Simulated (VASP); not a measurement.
# CoCN (R3m) in VASP: further runs

The runs below take CoCN through single point, with LDA, PBE, PBEsol.

Everything below comes from runs of VASP 6.6.1. Logs are shortened: lines on timing, memory, paths and dates and some standing lists are left out, and cuts for length are marked.

**1. The cell of the first run**

The structure is trigonal, space group R3m (No. 160). Conventional cell: a = 2.804 Å, b = 2.804 Å, c = 10.821 Å, α = 90.00°, β = 90.00°, γ = 120.00°. Co (site symmetry 3m) has 3 N at 1.99 Å and 3 C at 2.00 Å within 2.6 Å. C (site symmetry 3m) has 1 N at 1.27 Å within 1.7 Å. Within 1.7 Å of N (site symmetry 3m) lie 1 C at 1.27 Å.

**2. Single point, LDA**

File INCAR:

```
PREC = Accurate ; ENCUT = 600
EDIFF = 1E-6 ; ISMEAR = -1
SIGMA = 0.1 ; LREAL = False
LASPH = True ; NELM = 120
ALGO = Normal ; ISIF = 2
LWAVE = False ; LCHARG = False
ISYM = 0 ; NBANDS = 16
GGA_COMPAT = False
```

File KPOINTS:

```
regular mesh
0
Gamma
  4 5 1
```

File POSCAR:

```
CoCN
1.0
    1.4019882300      0.8094382820      3.6070378002
   -1.4019882300      0.8094382820      3.6070378002
    0.0000000000     -1.6188765640      3.6070378002
Co C N
1 1 1
Direct
    0.9974950000      0.9974950000      0.9974950000
    0.5551223300      0.5551223300      0.5551223300
    0.4381660000      0.4381660000      0.4381660000
```

Potentials or basis: VASP PAW LDA potentials, release 64 (Co, C, N).

Launch:

```bash
$ cat potpaw_LDA.64/Co/POTCAR potpaw_LDA.64/C/POTCAR potpaw_LDA.64/N/POTCAR > POTCAR
$ mpirun -np 1 vasp_std > vasp.out
```

OUTCAR:

```text
PREC = Accurate
   ENCUT = 600
   EDIFF = 1E-6
   ISMEAR = -1
   LREAL = False
   LASPH = True
   NELM = 120
   ISIF = 2
   ISYM = 0

 ion  position               nearest neighbor table
   1  0.997  0.997  0.997-   3 1.99   3 1.99   3 1.99   2 2.00   2 2.00   2 2.00
   2  0.555  0.555  0.555-   3 1.27   1 2.00   1 2.00   1 2.00
   3  0.438  0.438  0.438-   2 1.27   1 1.99   1 1.99   1 1.99

IMPORTANT INFORMATION: All symmetrisations will be switched off!
NOSYMM: (Re-)initialisation of all symmetry stuff for point group C_1.

----------------------------------------------------------------------------------------

                                     Primitive cell

  volume of cell :      24.5601

  direct lattice vectors                    reciprocal lattice vectors
     1.401988230  0.809438282  3.607037800     0.356636375  0.205904107  0.092411932
    -1.401988230  0.809438282  3.607037800    -0.356636375  0.205904107  0.092411932
     0.000000000 -1.618876564  3.607037800     0.000000000 -0.411808214  0.092411932

  length of vectors
     3.953667035  3.953667035  3.953667035     0.422049725  0.422049725  0.422049725

  position of ions in fractional coordinates (direct lattice)
     0.997495000  0.997495000  0.997495000
     0.555122330  0.555122330  0.555122330
     0.438166000  0.438166000  0.438166000

  ion indices of the primitive-cell ions
   primitive index   ion index
                 1           1
                 2           2
                 3           3

----------------------------------------------------------------------------------------

 KPOINTS: regular mesh

Automatic generation of k-mesh.
 Grid dimensions read from file:
 generate k-points for:    4    5    1

 Generating k-lattice:

  Cartesian coordinates                     Fractional coordinates (reciprocal lattice)
     0.089159094  0.051476027  0.023102983     0.250000000  0.000000000 -0.000000000
    -0.071327275  0.041180821  0.018482386    -0.000000000  0.200000000 -0.000000000
     0.000000000 -0.411808214  0.092411932    -0.000000000 -0.000000000  1.000000000

  Length of vectors
     0.105512431  0.084409945  0.422049725

  Shift w.r.t. Gamma in fractional coordinates (k-lattice)
     0.000000000  0.000000000  0.000000000

 -----------------------------------------------------------------------------
|                                                                             |
|           W    W    AA    RRRRR   N    N  II  N    N   GGGG   !!!           |
|           W    W   A  A   R    R  NN   N  II  NN   N  G    G  !!!           |
|           W    W  A    A  R    R  N N  N  II  N N  N  G       !!!           |
|           W WW W  AAAAAA  RRRRR   N  N N  II  N  N N  G  GGG   !            |
|           WW  WW  A    A  R   R   N   NN  II  N   NN  G    G                |
|           W    W  A    A  R    R  N    N  II  N    N   GGGG   !!!           |
|                                                                             |
|     Your reciprocal lattice and k-lattice belong to different lattice       |
|     classes:                                                                |
|                                                                             |
|        The reciprocal lattice is rhombohedral (trigonal),                   |
|        whereas your k-lattice is triclinic.                                 |
|                                                                             |
|     Results are often still useful ...                                      |
|                                                                             |
 -----------------------------------------------------------------------------

 WARNING: IBZKPT: internal override: KBLOWUP is changed to .FALSE.
      ... skipping the blow-up phase ...

 Subroutine IBZKPT returns following result:
 ===========================================

 Found     11 irreducible k-points:

 Following reciprocal coordinates:
            Coordinates               Weight
  0.000000  0.000000  0.000000      1.000000
  0.250000  0.000000 -0.000000      2.000000
  0.500000  0.000000 -0.000000      1.000000
  0.000000  0.200000 -0.000000      2.000000
  0.250000  0.200000 -0.000000      2.000000
  0.500000  0.200000  0.000000      2.000000
 -0.250000  0.200000  0.000000      2.000000
  0.000000  0.400000 -0.000000      2.000000
  0.250000  0.400000 -0.000000      2.000000
  0.500000  0.400000 -0.000000      2.000000
 -0.250000  0.400000 -0.000000      2.000000
   k-points           NKPTS =     11   k-points in BZ     NKDIM =     11   number of bands    NBANDS=     16
   number of dos      NEDOS =    301   number of ions     NIONS =      3
   total plane-waves  NPLWV =  32768
   dimension x,y,z NGX =    32 NGY =   32 NGZ =   32
   dimension x,y,z NGXF=    64 NGYF=   64 NGZF=   64
   ions per type =               1   1   1
   NGX,Y,Z   is equivalent  to a cutoff of  13.46, 13.46, 13.46 a.u.
   NGXF,Y,Z  is equivalent  to a cutoff of  26.91, 26.91, 26.91 a.u.
 SYSTEM =  unknown system
   PREC   = accura    normal or accurate (medium, high low for compatibility)
   ISTART =      0    job   : 0-new  1-cont  2-samecut
   ICHARG =      2    charge: 1-file 2-atom 10-const
   ISPIN  =      1    spin polarized calculation?
   LNONCOLLINEAR =      F non collinear calculations
   LSORBIT =      F    spin-orbit coupling
   LASPH  =      T    aspherical Exc in radial PAW
   ENCUT  =  600.0 eV  44.10 Ry    6.64 a.u.   7.90  7.90  7.90*2*pi/ulx,y,z
   NELM   =    120;   NELMIN=  2; NELMDL= -5     # of ELM steps
   EDIFF  = 0.1E-05   stopping-criterion for ELM
   LREAL  =      F    real-space projection
   EDIFFG = 0.1E-04   stopping-criterion for IOM
   NSW    =      0    number of steps for IOM
   IBRION =     -1    ionic relax: 0-MD 1-quasi-New 2-CG
   NFREE  =      0    steps in history (QN), initial steepest desc. (CG)
   ISIF   =      2    stress and relaxation
   ISYM   =      0    0-nonsym 1-usesym 2-fastsym
   POTIM  = 0.5000    time-step for ionic-motion
   TEBEG  =    0.0;   TEEND  =   0.0 temperature during run
   PSTRESS=    0.0 pullay stress
   NELECT =      18.0000    total number of electrons
   NUPDOWN=      -1.0000    fix difference up-down
   EMIN   =  10.00;   EMAX   =-10.00  energy-range for DOS
   EFERMI =   0.00;   METHOD = LEGACY
   ISMEAR =    -1;   SIGMA  =   0.10  broadening in eV -4-tet -1-fermi 0-gaus
   EFERMI_NEDOS =   21; number of points for ismear=-14 and -15
   IALGO  =     38    algorithm
   IMIX   =      4    mixing-type and parameters
     AMIX     =   0.40;   BMIX     =  1.00
     AMIX_MAG =   1.60;   BMIX_MAG =  1.00
  volume/ion in A,a.u.               =       8.19        55.25
  Fermi-wavevector in a.u.,A,eV,Ry     =   1.476009  2.789252 29.641684  2.178602
  Thomas-Fermi vector in A             =   2.590588
   LORBIT       =      0    0 simple, 1 ext, 2 COOP (PROOUT), +10 PAW based schemes
   GGA     = CA    functional components
   LHFCALC =     F    Hartree Fock is set to
   AEXX    =    0.0000 exact exchange contribution
   IVDW    =     0    specifies the selected vdW correction
   LEPSILON=     F    determine dielectric tensor
   LRPA    =     F    only Hartree local field effects (RPA)
 non-spin polarized calculation
  energy-cutoff  :      600.00
  volume of cell :       24.56
 maximum number of plane-waves:       834
   NGX = 15   NGY = 15   NGZ = 15

 number of electron      18.0000001 magnetization

 Free energy of the ion-electron system (eV)
  ---------------------------------------------------
  ext. energy  EPLUGINS =         0.00000000
  ---------------------------------------------------
  free energy    TOTEN  =       -26.65671641 eV

  energy without entropy =      -26.58049167  energy(sigma->0) =      -26.61860404

 E-fermi :   7.8810     XC(G=0): -13.0885

 val. band max:        7.8399738496   @ k =  -0.2500   0.2000   0.0000
 cond. band min:       8.0274170397   @ k =   0.0000   0.4000  -0.0000
 fundamental gap:      0.1874431900
 Fermi energy:         7.8809698905

 k-point     1 :       0.0000    0.0000    0.0000
  band No.  band energies     occupation
      1     -11.2025      2.00000
      2      -1.1372      2.00000
      3      -0.1961      2.00000
      4       4.5384      2.00000
      5       4.6495      2.00000
      6       5.8550      2.00000
[... 8 lines left out ...]
     15      22.4258      0.00000
     16      26.7301      0.00000

 k-point     2 :       0.2500    0.0000   -0.0000
  band No.  band energies     occupation
      1     -10.4625      2.00000
      2      -1.2969      2.00000
      3       0.2925      2.00000
      4       2.7520      2.00000
      5       3.6291      2.00000
      6       5.2280      2.00000
[... 8 lines left out ...]
     15      21.9102      0.00000
     16      22.5459      0.00000

 k-point     3 :       0.5000    0.0000   -0.0000
  band No.  band energies     occupation
      1      -9.5374      2.00000
      2      -1.4871      2.00000
      3      -0.2274      2.00000
      4       1.9725      2.00000
      5       2.8751      2.00000
      6       5.5435      2.00000
[... 8 lines left out ...]
     15      22.2200      0.00000
     16      23.2884      0.00000

 k-point     4 :       0.0000    0.2000   -0.0000
  band No.  band energies     occupation
      1     -10.7063      2.00000
      2      -1.2474      2.00000
      3       0.1739      2.00000
      4       3.3615      2.00000
      5       3.9059      2.00000
      6       5.1363      2.00000
[... 8 lines left out ...]
     15      21.9156      0.00000
     16      22.6321      0.00000

 k-point     5 :       0.2500    0.2000   -0.0000
  band No.  band energies     occupation
      1     -10.5293      2.00000
      2      -1.7959      2.00000
      3       0.8521      2.00000
      4       2.8271      2.00000
      5       4.2926      2.00000
      6       5.1585      2.00000
[... 8 lines left out ...]
     15      21.8858      0.00000
     16      22.7803      0.00000

 k-point     6 :       0.5000    0.2000    0.0000
  band No.  band energies     occupation
      1      -9.5746      2.00000
      2      -1.3591      2.00000
      3       0.5671      2.00000
      4       1.8094      2.00000
      5       2.3780      2.00000
      6       5.4514      2.00000
[... 8 lines left out ...]
     15      22.4723      0.00000
     16      23.4146      0.00000

 k-point     7 :      -0.2500    0.2000    0.0000
  band No.  band energies     occupation
      1      -9.7889      2.00000
      2      -0.7916      2.00000
      3      -0.0432      2.00000
      4       1.9950      2.00000
      5       2.7760      2.00000
      6       5.4637      2.00000
[... 8 lines left out ...]
     15      22.5434      0.00000
     16      22.9111      0.00000

 k-point     8 :       0.0000    0.4000   -0.0000
  band No.  band energies     occupation
      1      -9.7354      2.00000
      2      -1.4405      2.00000
      3       0.0223      2.00000
      4       1.9446      2.00000
      5       3.0028      2.00000
      6       5.4850      2.00000
[... 8 lines left out ...]
     15      22.2403      0.00000
     16      23.2281      0.00000

 k-point     9 :       0.2500    0.4000   -0.0000
  band No.  band energies     occupation
      1      -9.9224      2.00000
      2      -1.5953      2.00000
      3       1.0152      2.00000
      4       1.8805      2.00000
      5       3.2720      2.00000
      6       5.1734      2.00000
[... 8 lines left out ...]
     15      22.1263      0.00000
     16      23.8256      0.00000

 k-point    10 :       0.5000    0.4000   -0.0000
  band No.  band energies     occupation
      1      -9.5940      2.00000
      2      -1.1890      2.00000
      3       0.9012      2.00000
      4       1.5437      2.00000
      5       3.4486      2.00000
      6       4.2753      2.00000
[... 8 lines left out ...]
     15      23.2020      0.00000
     16      24.4290      0.00000

 k-point    11 :      -0.2500    0.4000   -0.0000
  band No.  band energies     occupation
      1      -9.4125      2.00000
      2      -1.0348      2.00000
      3       0.5226      2.00000
      4       1.7291      2.00000
      5       1.9863      2.00000
      6       5.3016      2.00000
[... 8 lines left out ...]
     15      22.3406      0.00000
     16      23.7373      0.00000

------------------------ aborting loop because EDIFF is reached ----------------------------------------

  FORCE on cell =-STRESS in cart. coord.  units (eV):
  Direction    XX          YY          ZZ          XY          YZ          ZX
  --------------------------------------------------------------------------------------
  -------------------------------------------------------------------------------------
  Total        1.5990246     -4.2885580     -3.3071249     -0.0911840      0.5695991     -0.0150561
  in kB      104.3123338   -279.7639933   -215.7402240     -5.9483858     37.1577867     -0.9821864
  external PRESSURE =    -130.3972945 kB  Pullay stress =       0.0000000 kB

 VOLUME and BASIS-vectors are now :
 -----------------------------------------------------------------------------
  energy-cutoff  :      600.00
  volume of cell :       24.56
      direct lattice vectors                 reciprocal lattice vectors
     1.401988230  0.809438282  3.607037800     0.356636375  0.205904107  0.092411932
    -1.401988230  0.809438282  3.607037800    -0.356636375  0.205904107  0.092411932
     0.000000000 -1.618876564  3.607037800     0.000000000 -0.411808214  0.092411932

 POSITION                                       TOTAL-FORCE (eV/Angst)
 -----------------------------------------------------------------------------------
      0.00000      0.00000     10.79401        -0.008822      0.225009      0.135254
      0.00000      0.00000      6.00704        -0.014137     -0.588848      0.090951
      0.00000      0.00000      4.74144         0.022959      0.363839     -0.226205
 -----------------------------------------------------------------------------------
    total drift:                               -0.000209     -0.000135      0.000334

  FREE ENERGIE OF THE ION-ELECTRON SYSTEM (eV)
  ---------------------------------------------------
  free  energy   TOTEN  =       -26.6567164082 eV

  energy  without entropy=      -26.5804916659  energy(sigma->0) =      -26.61860404
```

Wall time 9.8 s (1 thread of Intel Xeon 6975P-C, shared host); peak memory 0.15 GiB.

What came out:

```yaml
Free_energy: -26.6567 eV
Pressure: -13.0 GPa
Largest_force: 0.596 eV/Å
Band_gap_on_the_k_mesh: zero (band 9 reaches 8.13 eV, above the bottom of band 10 at 6.56 eV)
```

Forces on the atoms (eV/Å):
```
Co  -0.009  0.225  0.135
C   -0.014 -0.589  0.091
N    0.023  0.364 -0.226
```

Levels at points of the mesh, in eV from the Fermi level:
```csv
k point,band 5,band 6,band 7,band 8,band 9,band 10,band 11,band 12,band 13,band 14
"(0.00, 0.00, 0.00)",-3.23,-2.03,-1.98,-1.53,-1.38,-1.32,6.60,6.65,10.30,11.06
"(0.50, 0.00, 0.00)",-5.01,-2.34,-0.65,-0.33,0.25,0.73,1.87,2.81,9.92,11.59
```

Caveat: the k points lie up to 2.65 Å⁻¹ apart; the run has no spin polarisation.

**3. Single point, PBE**

This run uses another cell than the first one, of 7.36 Å³/atom, 0.899 times its volume.

File INCAR:

```
ALGO     = Normal         # electronic algorithm
EDIFF    = 1E-6           # SCF threshold, eV
ENCUT    = 600            # plane-wave cutoff, eV
GGA      = PE             # functional
GGA_COMPAT= F            
ISIF     = 2              # what is computed and relaxed
ISMEAR   = 0              # smearing method
LASPH    = T              # aspherical terms in the spheres
LCHARG   = F              # write CHGCAR
LREAL    = F              # projectors in reciprocal space
LWAVE    = F              # write WAVECAR
NBANDS   = 16             # bands
NELM     = 120            # most SCF steps
PREC     = Accurate       # precision mode
SIGMA    = 0.1            # smearing width, eV
```

File KPOINTS:

```
k-points
0
Gamma
  6 6 6
```

File POSCAR:

```
CoCN
1.0
    1.3531032325      0.7812145155      3.4812663921
   -1.3531032325      0.7812145155      3.4812663921
    0.0000000000     -1.5624290311      3.4812663921
Co C N
1 1 1
Direct
    0.9974950000      0.9974950000      0.9974950000
    0.5551223300      0.5551223300      0.5551223300
    0.4381660000      0.4381660000      0.4381660000
```

Potentials or basis: VASP PAW PBE potentials, release 64 (Co, C, N).

Launch:

```bash
$ cat potpaw_PBE.64/Co/POTCAR potpaw_PBE.64/C/POTCAR potpaw_PBE.64/N/POTCAR > POTCAR
$ mpirun -np 1 vasp_std > vasp.out
```

Wall time 30 s (1 thread of Intel Xeon 6975P-C, shared host); peak memory 0.18 GiB.

The run converged. Its results:

| Property | Result |
| --- | --- |
| Free energy | -23.2558 eV |
| Pressure | 36.9 GPa |
| Largest force | 2.469 eV/Å |
| Band gap on the k mesh | zero (band 9 reaches 10.70 eV, above the bottom of band 10 at 8.17 eV) |

Forces on the atoms (eV/Å):
```
Co   0.000  0.000 -0.004
C    0.000  0.000  2.469
N    0.000  0.000 -2.464
```

Stress tensor (GPa, compression positive):
```
25.45  0.00  0.00
 0.00 25.45  0.00
 0.00  0.00 59.89
```

Levels at points of the mesh, in eV from the Fermi level:
```csv
k point,band 6,band 7,band 8,band 9,band 10,band 11,band 12,band 13
"(0.00, 0.00, 0.00)",-2.54,-2.54,-1.73,-1.69,-1.69,7.12,7.12,10.92
"(0.50, 0.00, 0.00)",-2.82,-0.87,-0.63,0.01,0.74,2.18,2.78,10.16
"(0.50, 0.50, 0.00)",-4.60,-2.93,-2.00,-0.86,0.51,3.78,6.86,10.27
"(0.50, 0.50, 0.50)",-2.40,-1.71,-1.71,0.84,0.84,5.02,5.02,7.75
```

Caveat: the k points lie up to 0.46 Å⁻¹ apart; the run has no spin polarisation; forces of over 1 eV/Å act on the atoms, so gaps and moduli don't describe the material at rest. Spin polarisation is off, so any magnetic state and its effect on volume and gap are missing.

[end of part 1 of 2]
